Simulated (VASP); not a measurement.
Write the native input for VASP 6.6.1 that does the following.

* Task: single point
* Functional: PBE
* Potentials or basis: VASP PAW PBE potentials, release 64 (Si)
* Cutoff: 500 eV
* k mesh: 18 × 18 × 18
* Occupations: gaussian, width 0.05 eV
* Spin: no spin polarisation
* Dipole correction: no
* Further INCAR settings: ALGO = Normal; EDIFF = 1e-06; NBANDS = 16

The structure of Si lies in POSCAR:

```
Si
1.0
   -3.3743268344      3.3743268344      1.7964916066
    3.3743268344     -3.3743268344      1.7964916066
    3.3743268344      3.3743268344     -1.7964916066
Si
4
Direct
    0.1786105079      0.1786105079      0.3572210158
    0.8213894921      0.8213894921      0.6427789842
    0.1786105079      0.8213894921      0.0000000000
    0.8213894921      0.1786105079      0.0000000000
```

One way to write it, as run:

INCAR

```
PREC = Accurate
ENCUT = 500
EDIFF = 1E-6
ISMEAR = 0
SIGMA = 0.05
LREAL = False
LASPH = True
NELM = 120
ALGO = Normal
ISIF = 2
LWAVE = False
LCHARG = False
GGA = PE
NBANDS = 16
GGA_COMPAT = False
```

KPOINTS

```
regular mesh
0
Gamma
  18 18 18
```

Potentials or basis: VASP PAW PBE potentials, release 64 (Si).

Command:

```console
$ cat potpaw_PBE.64/Si/POTCAR > POTCAR
$ mpirun -np 1 vasp_std > vasp.out
```

It gave:

| Property | Result |
| --- | --- |
| Pressure | 5.8 GPa |
| Largest force | 0.937 eV/Å |
| Band gap on the k mesh | 0.01 eV (least direct gap 1.19 eV) |

Caveat: the stress differs along the axes, from 0 to 17 GPa; the smearing spreads over this small gap.

Wall time 10 min on 1 thread of Intel Xeon 8259CL, with other jobs on the host, peak memory 0.55 GiB.
